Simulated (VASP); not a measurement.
Crystal: ScTaN.

```
Ta Sc N
1.0
     3.08507    0.00000    0.00000
    -1.54253    2.67175    0.00000
     0.00000    0.00000   10.34014
Ta Sc N
2 2 2
Direct
  0.33333 0.66667 0.24563
  0.66667 0.33333 0.75437
  0.00000 0.00000 0.00000
  0.00000 0.00000 0.50000
  0.33333 0.66667 0.62984
  0.66667 0.33333 0.37016
```

- Program: VASP 6.6.1
- Task: relaxation of cell and atoms
- Functional: LDA
- Potentials or basis: VASP PAW LDA potentials, release 64 (Ta_sv_GW, Sc_sv, N)
- Cutoff: 700 eV
- k mesh: 10 × 10 × 3
- Occupations: fermi-dirac, width 0.05 eV
- Spin: no spin polarisation

At the start: pressure -10.8 GPa; volume 14.20 Å³/atom.

Task: How do energy, volume and symmetry change on relaxing?

Result: Over 10 steps the energy falls by 26.3 meV/atom and the volume is 13.46 Å³/atom (-5.2 %); space group P-3m1 (No. 164, to 0.1 Å) before and after.

The path:
```
step  energy change (eV)  largest force (eV/Å)  pressure (GPa)  volume (Å³)
   1              0.0000                0.4809          -10.81        85.23
   2              0.3863                1.7280           25.41        73.95
   3             -0.1557                0.1560           -0.47        81.07
   4             -0.1558                0.1740           -0.17        80.97
   5             -0.1557                0.1887            0.07        80.88
   6             -0.1576                0.0485            0.18        80.72
   7             -0.1576                0.0593            0.18        80.70
   8             -0.1579                0.0394           -0.27        80.85
   9             -0.1579                0.0418           -0.22        80.83
  10             -0.1581                0.0097           -0.06        80.76
```

Final structure:
```cif
data_structure
_symmetry_space_group_name_H-M 'P 1'
_symmetry_Int_Tables_number 1
_cell_length_a 3.0334
_cell_length_b 3.0334
_cell_length_c 10.1350
_cell_angle_alpha 90.000
_cell_angle_beta 90.000
_cell_angle_gamma 120.000
_cell_volume 80.76
loop_
_atom_site_label
_atom_site_type_symbol
_atom_site_fract_x
_atom_site_fract_y
_atom_site_fract_z
_atom_site_occupancy
Ta1 Ta 0.33333 0.66667 0.24528 1
Ta2 Ta 0.66667 0.33333 0.75472 1
Sc1 Sc 0.00000 0.00000 0.00000 1
Sc2 Sc 0.00000 0.00000 0.50000 1
N1 N 0.33333 0.66667 0.63041 1
N2 N 0.66667 0.33333 0.36959 1
```

The LDA cell relaxation behind this (6 atoms in its input) took 16 min of wall time on one MPI rank of Intel Xeon 6975P-C (Granite Rapids). Command: `mpirun -np 1 vasp_std > vasp.out`. The host was shared with other jobs.
